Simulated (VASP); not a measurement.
Crystal: CsNbSi2.

```
CELL_PARAMETERS angstrom
-2.03035 2.03035 7.04713
2.03035 -2.03035 7.04713
2.03035 2.03035 -7.04713
ATOMIC_POSITIONS crystal
Cs 0.75000 0.25000 0.50000
Nb 0.00000 0.00000 0.00000
Si 0.42199 0.42199 0.00000
Si 0.57801 0.57801 0.00000
```

Base run:

| Item | Value |
| --- | --- |
| Program | VASP 6.6.1 |
| Functional | PBE |
| Potentials or basis | VASP PAW PBE potentials, release 64 (Cs_sv, Nb_sv, Si) |
| Cutoff | 500 eV |
| k mesh | 6 × 6 × 6 |
| Occupations | gaussian, width 0.1 eV |
| Spin | collinear spin |
| Starting moments | [0.0, 1.0, 0.0, 0.0] μB |

Its results: pressure -2.4 GPa; largest force 0.015 eV/Å.

**Question.** The run is repeated on the same cell with these changes: spin from collinear spin to no spin polarisation; further incar settings from ALGO = Normal; EDIFF = 1e-06; NBANDS = 27 to ALGO = Normal; EDIFF = 1e-06; NBANDS = 23. What comes out?

**Answer.** Pressure -3.3 GPa; largest force 0.018 eV/Å.

Caveats: the stress differs along the axes, from -11 to 15 GPa (at least some runs); the stress differs along the axes, from -12 to 15 GPa (at least some runs).

Of two timed runs behind this (PBE single point; inputs of 4 atoms), the shorter took 3.4 min of wall time and the longer 8.7 min, on one MPI rank of Intel Xeon 8481C. Launch command: `mpirun -np 1 vasp_std > vasp.out`. The hosts were shared with other jobs, which can slow a run.
